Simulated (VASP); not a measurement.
# InSb2As3 (P3m1) in VASP: a series of runs

InSb2As3 is run at these levels: PBE; tasks: single point.

Everything below comes from runs of VASP 6.6.1. Logs are shortened: lines on timing, memory, paths and dates and some standing lists are left out, and cuts for length are marked.

## 1. The cell of the first run

Symmetry: P3m1, No. 156, trigonal system. The conventional cell has a = 4.881 Å, b = 4.881 Å, c = 8.814 Å, α = 90.00°, β = 90.00°, γ = 120.00°. Within 3.6 Å of In (site symmetry 3m) lie 4 As at 2.72 to 2.88 Å. Sb (site symmetry 3m) has 3 As at 2.82 Å and 1 Sb at 2.88 Å within 3.7 Å. Sb (site symmetry 3m) has 6 As at 2.82 to 3.81 Å and 1 Sb at 2.88 Å within 3.9 Å. Within 3.3 Å of As (site symmetry 3m) lie 1 As at 2.47 Å and 3 In at 2.88 Å. As (site symmetry 3m) has 1 As at 2.47 Å and 3 Sb at 2.82 Å within 3.3 Å. Within 3.6 Å of As (site symmetry 3m) lie 1 In at 2.72 Å and 3 Sb at 2.82 Å.

The cell was generated, and may not be a known phase.

## 2. Single point, PBE

INCAR reads:

```
SYSTEM = InSb2As3
  ALGO = Normal
  EDIFF = 1E-6
  ENCUT = 500
  GGA = PE
  GGA_COMPAT = .FALSE.
  ISIF = 2
  ISMEAR = 0
  LASPH = .TRUE.
  LCHARG = .FALSE.
  LREAL = .FALSE.
  LWAVE = .FALSE.
  NBANDS = 28
  NELM = 120
  PREC = Accurate
  SIGMA = 0.1
```

KPOINTS reads:

```
k-points
0
G
  6 6 2
  0 0 0
```

POSCAR reads:

```
InSb2As3
1.0
    4.8809797922      0.0000000000      0.0000000000
   -2.4404898961      4.2270524954      0.0000000000
    0.0000000000      0.0000000000      8.8139319083
In Sb As
1 2 3
Direct
    0.0000000000      0.0000000000      0.5253791705
    0.3333333333      0.6666666667      0.8398223847
    0.3333333333      0.6666666667      0.1666720972
    0.6666666667      0.3333333333      0.4569989024
    0.6666666667      0.3333333333      0.1767545603
    0.0000000000      0.0000000000      0.8343719148
```

Potentials or basis: VASP PAW PBE potentials, release 64 (In_d, Sb, As).

The run is started by

```
$ cat potpaw_PBE.64/In_d/POTCAR potpaw_PBE.64/Sb/POTCAR potpaw_PBE.64/As/POTCAR > POTCAR
$ mpirun -np 1 vasp_std > vasp.out
```

OUTCAR:

```text
SYSTEM = InSb2As3
   EDIFF = 1E-6
   ENCUT = 500
   GGA = PE
   ISIF = 2
   ISMEAR = 0
   LASPH = .TRUE.
   LREAL = .FALSE.
   NELM = 120
   PREC = Accurate

 ion  position               nearest neighbor table
   1  0.000  0.000  0.525-   6 2.72   4 2.88   4 2.88   4 2.88
   2  0.333  0.667  0.840-   6 2.82   6 2.82   6 2.82   3 2.88
   3  0.333  0.667  0.167-   5 2.82   5 2.82   5 2.82   2 2.88
   4  0.667  0.333  0.457-   5 2.47   1 2.88   1 2.88   1 2.88
   5  0.667  0.333  0.177-   4 2.47   3 2.82   3 2.82   3 2.82
   6  0.000  0.000  0.834-   1 2.72   2 2.82   2 2.82   2 2.82

  LATTYP: Found a hexagonal cell.
 ALAT       =     4.8809797922
 C/A-ratio  =     1.8057710303

  Lattice vectors:

 A1 = (   4.8809797922,   0.0000000000,   0.0000000000)
 A2 = (  -2.4404898961,   4.2270524954,   0.0000000000)
 A3 = (   0.0000000000,   0.0000000000,   8.8139319083)

Analysis of symmetry for initial positions (statically):
=====================================================================
 Subroutine PRICEL returns:
 Original cell was already a primitive cell.

 Routine SETGRP: Setting up the symmetry group for a
 hexagonal supercell.

 Subroutine GETGRP returns: Found  6 space group operations
 (whereof  6 operations were pure point group operations)
 out of a pool of 24 trial point group operations.

The static configuration has the point symmetry C_3v.

Analysis of symmetry for dynamics (positions and initial velocities):
=====================================================================
 Subroutine PRICEL returns:
 Original cell was already a primitive cell.

 Routine SETGRP: Setting up the symmetry group for a
 hexagonal supercell.

 Subroutine GETGRP returns: Found  6 space group operations
 (whereof  6 operations were pure point group operations)
 out of a pool of 24 trial point group operations.

The dynamic configuration has the point symmetry C_3v.

 Subroutine INISYM returns: Found  6 space group operations
 (whereof  6 operations are pure point group operations),
 and found     1 'primitive' translations

----------------------------------------------------------------------------------------

                                     Primitive cell

  volume of cell :     181.8504

  direct lattice vectors                    reciprocal lattice vectors
     4.880979792  0.000000000  0.000000000     0.204876898  0.118285732  0.000000000
    -2.440489896  4.227052495  0.000000000     0.000000000  0.236571465  0.000000000
[... 79 lines left out ...]
   LASPH  =      T    aspherical Exc in radial PAW
   ENCUT  =  500.0 eV  36.75 Ry    6.06 a.u.   8.90  8.90 16.07*2*pi/ulx,y,z
   NELM   =    120;   NELMIN=  2; NELMDL= -5     # of ELM steps
   EDIFF  = 0.1E-05   stopping-criterion for ELM
   LREAL  =      F    real-space projection
[... 7 lines left out ...]
   TEBEG  =    0.0;   TEEND  =   0.0 temperature during run
   PSTRESS=    0.0 pullay stress
   NELECT =      38.0000    total number of electrons
   NUPDOWN=      -1.0000    fix difference up-down
   EMIN   =  10.00;   EMAX   =-10.00  energy-range for DOS
   EFERMI =   0.00;   METHOD = LEGACY
   ISMEAR =     0;   SIGMA  =   0.10  broadening in eV -4-tet -1-fermi 0-gaus
   EFERMI_NEDOS =   21; number of points for ismear=-14 and -15
   IALGO  =     38    algorithm
   IMIX   =      4    mixing-type and parameters
     AMIX     =   0.40;   BMIX     =  1.00
     AMIX_MAG =   1.60;   BMIX_MAG =  1.00
  volume/ion in A,a.u.               =      30.31       204.53
  Fermi-wavevector in a.u.,A,eV,Ry     =   0.971474  1.835820 12.840662  0.943762
  Thomas-Fermi vector in A             =   2.101694
   LORBIT       =      0    0 simple, 1 ext, 2 COOP (PROOUT), +10 PAW based schemes
   GGA     = PE    functional components
   LHFCALC =     F    Hartree Fock is set to
   AEXX    =    0.0000 exact exchange contribution
   IVDW    =     0    specifies the selected vdW correction
   LEPSILON=     F    determine dielectric tensor
   LRPA    =     F    only Hartree local field effects (RPA)
 non-spin polarized calculation
 Gauss-broadening in eV      SIGMA  =   0.10
  energy-cutoff  :      500.00
  volume of cell :      181.85
 maximum number of plane-waves:      4662
 NGX is ok and might be reduce to    36
   NGX = 17   NGY = 17   NGZ = 33

 number of electron      38.0000004 magnetization

 Free energy of the ion-electron system (eV)
  ---------------------------------------------------
  ext. energy  EPLUGINS =         0.00000000
  ---------------------------------------------------
  free energy    TOTEN  =       -24.53428348 eV

  energy without entropy =      -24.52463972  energy(sigma->0) =      -24.52946160

 E-fermi :   4.8111     XC(G=0):  -8.8801

 val. band max:        4.7873671663   @ k =   0.3333   0.3333   0.0000
 cond. band min:       4.8193844142   @ k =   0.3333   0.3333   0.5000
 fundamental gap:      0.0320172479
 Fermi energy:         4.8111366237

 k-point     1 :       0.0000    0.0000    0.0000
  band No.  band energies     occupation
      1     -10.0539      2.00000
      2      -9.9823      2.00000
      3      -9.9823      2.00000
      4      -9.9426      2.00000
      5      -9.9426      2.00000
      6      -8.3880      2.00000
[... 423 lines left out ...]
     27       9.7469      0.00000
     28       9.7894      0.00000

------------------------ aborting loop because EDIFF is reached ----------------------------------------

  FORCE on cell =-STRESS in cart. coord.  units (eV):
  Direction    XX          YY          ZZ          XY          YZ          ZX
  --------------------------------------------------------------------------------------
  -------------------------------------------------------------------------------------
  Total       -1.0580138     -1.0580138      1.1319428      0.0000000      0.0000000     -0.0000000
  in kB       -9.3215382     -9.3215382      9.9728834      0.0000000      0.0000000     -0.0000000
  external PRESSURE =      -2.8900644 kB  Pullay stress =       0.0000000 kB

 VOLUME and BASIS-vectors are now :
 -----------------------------------------------------------------------------
  energy-cutoff  :      500.00
  volume of cell :      181.85
      direct lattice vectors                 reciprocal lattice vectors
     4.880979792  0.000000000  0.000000000     0.204876898  0.118285732  0.000000000
    -2.440489896  4.227052495  0.000000000     0.000000000  0.236571465  0.000000000
     0.000000000  0.000000000  8.813931908     0.000000000  0.000000000  0.113456742

 POSITION                                       TOTAL-FORCE (eV/Angst)
 -----------------------------------------------------------------------------------
      0.00000      0.00000      4.63066         0.000000      0.000000     -0.056543
     -0.00000      2.81803      7.40214         0.000000     -0.000000     -0.099989
     -0.00000      2.81803      1.46904         0.000000     -0.000000      0.024251
      2.44049      1.40902      4.02796        -0.000000      0.000000      0.152355
      2.44049      1.40902      1.55790         0.000000     -0.000000      0.052037
      0.00000      0.00000      7.35410        -0.000000     -0.000000     -0.072111
 -----------------------------------------------------------------------------------
    total drift:                               -0.000000     -0.000000      0.000090

  FREE ENERGIE OF THE ION-ELECTRON SYSTEM (eV)
  ---------------------------------------------------
  free  energy   TOTEN  =       -24.5342834798 eV

  energy  without entropy=      -24.5246397224  energy(sigma->0) =      -24.52946160
```

It used 110 s of CPU time on 1 thread of Intel Xeon 8481C, on a shared host.

What came out:

| Property | Result |
| --- | --- |
| Free energy | -24.5343 eV |
| Pressure | -0.3 GPa |
| Largest force | 0.152 eV/Å |
| Band gap on the k mesh | zero (bands 19 and 20 overlap by 1.23 eV) |

Forces on the atoms (eV/Å):
```
In   0.000  0.000 -0.057
Sb   0.000  0.000 -0.100
Sb   0.000  0.000  0.024
As   0.000  0.000  0.152
As   0.000  0.000  0.052
As   0.000  0.000 -0.072
```

Stress tensor (GPa, compression positive):
```
-0.93  0.00  0.00
 0.00 -0.93  0.00
 0.00  0.00  1.00
```

Levels at points of the mesh, in eV from the Fermi level:
```
           k point  band 16  band 17  band 18  band 19  band 20  band 21  band 22  band 23
(0.00, 0.00, 0.00)    -3.15    -1.41    -1.41    -1.32    -0.75     0.78     0.78     0.94
(0.50, 0.00, 0.00)    -2.70    -2.12    -1.57    -1.07     1.03     1.22     2.29     2.57
(0.00, 0.00, 0.50)    -2.82    -1.92    -1.58    -1.58     0.21     0.75     0.75     1.14
(0.50, 0.00, 0.50)    -2.06    -1.94    -1.84    -1.38    -0.07     2.27     2.47     2.99
```

Caveat: spin-orbit coupling is left out, which moves the levels of the heavy elements.

## 3. Single point, PBE

This run uses another cell than the first one, of 30.47 Å³/atom.

INCAR reads:

```
PREC     = Accurate       # precision mode
ENCUT    = 500            # plane-wave cutoff, eV
EDIFF    = 1E-6           # SCF threshold, eV
ISMEAR   = 0              # smearing method
SIGMA    = 0.1            # smearing width, eV
LREAL    = False          # projectors in reciprocal space
LASPH    = True           # aspherical terms in the spheres
NELM     = 120            # most SCF steps
ALGO     = Normal         # electronic algorithm
ISIF     = 2              # what is computed and relaxed
LWAVE    = False          # write WAVECAR
LCHARG   = False          # write CHGCAR
GGA      = PE             # functional
NBANDS   = 28             # bands
GGA_COMPAT= False
```

KPOINTS reads:

```
regular mesh
0
Gamma
  6 6 4
```

POSCAR reads:

```
InSb2As3
1.0
    4.8393379104      0.0000000000      0.0000000000
   -2.4196689552      4.1909895679      0.0000000000
    0.0000000000      0.0000000000      9.0134577232
In Sb As
1 2 3
Direct
    0.0000000000      0.0000000000      0.5233761428
    0.3333333333      0.6666666667      0.8413399005
    0.3333333333      0.6666666667      0.1634409423
    0.6666666667      0.3333333333      0.4600135122
    0.6666666667      0.3333333333      0.1851053473
    0.0000000000      0.0000000000      0.8267231847
```

Potentials or basis: VASP PAW PBE potentials, release 64 (In_d, Sb, As).

The run is started by

```
$ cat potpaw_PBE.64/In_d/POTCAR potpaw_PBE.64/Sb/POTCAR potpaw_PBE.64/As/POTCAR > POTCAR
$ mpirun -np 1 vasp_std > vasp.out
```

Run time: 1.7 min. Hardware: 1 thread of Intel Xeon (Emerald Rapids), shared host; peak memory 0.36 GiB.

Results (log left out):

| Item | Value |
| --- | --- |
| Free energy | -24.5737 eV |
| Pressure | 0.1 GPa |
| Largest force | 0.037 eV/Å |
| Band gap on the k mesh | zero (bands 19 and 20 overlap by 1.37 eV) |

Forces on the atoms (eV/Å):
```
In   0.000  0.000 -0.003
Sb   0.000  0.000 -0.023
Sb   0.000  0.000  0.024
As   0.000  0.000  0.032
As   0.000  0.000 -0.037
As   0.000  0.000  0.008
```

Stress tensor (GPa, compression positive):
```
0.06 0.00 0.00
0.00 0.06 0.00
0.00 0.00 0.14
```

Levels at points of the mesh, in eV from the Fermi level:
| k point | band 17 | band 18 | band 19 | band 20 | band 21 | band 22 |
| --- | --- | --- | --- | --- | --- | --- |
| (0.00, 0.00, 0.00) | -1.50 | -1.50 | -1.43 | -0.75 | 0.70 | 0.70 |
| (0.50, 0.00, 0.00) | -2.24 | -1.65 | -1.12 | 0.90 | 1.10 | 2.15 |
| (0.00, 0.00, 0.50) | -2.07 | -1.65 | -1.65 | 0.08 | 0.80 | 0.80 |
| (0.50, 0.00, 0.50) | -2.01 | -1.89 | -1.48 | -0.12 | 2.19 | 2.59 |

Caveat: spin-orbit coupling is left out, which moves the levels of the heavy elements.

(Part 1 of 2 ends here.)

The gap in the log of VASP goes by the Fermi energy; the results here count the filled bands.